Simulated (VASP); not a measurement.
**C: single point with PBE+D3(BJ)**

C:

```
C
1.0
     1.25093    0.72222    6.93466
    -1.25093    0.72222    6.93466
     0.00000   -1.44444    6.93466
C
4
Direct
  0.08115 0.08115 0.08115
  0.91885 0.91885 0.91885
  0.25216 0.25216 0.25216
  0.74784 0.74784 0.74784
```

This cell differs from its parent crystal: strain +0.015 along x and y, +0.000 along z.

```json
{
  "Program": "VASP 6.6.1",
  "Task": "single point",
  "Functional": "PBE",
  "Dispersion": "D3(BJ)",
  "Potentials or basis": "VASP PAW PBE potentials, release 64 (C)",
  "Cutoff": "520 eV",
  "k mesh": "18 × 18 × 18",
  "Occupations": "gaussian, width 0.03 eV",
  "Spin": "no spin polarisation"
}
```

The pressure is -11.3 GPa and the dispersion energy per atom is -0.149 eV.

Stress tensor (GPa, compression positive):
```
-16.95   0.00   0.00
  0.00 -16.95   0.00
  0.00   0.00   0.02
```

It took 16 min on 1 thread of Intel(R) Xeon(R) 6975P-C (Granite Rapids), with other jobs on the host, peak memory 0.54 GiB.

Caveat: the cell differs from its parent crystal (strain +0.015 along x and y, +0.000 along z); the stress differs along the axes, from -17 to 0 GPa.
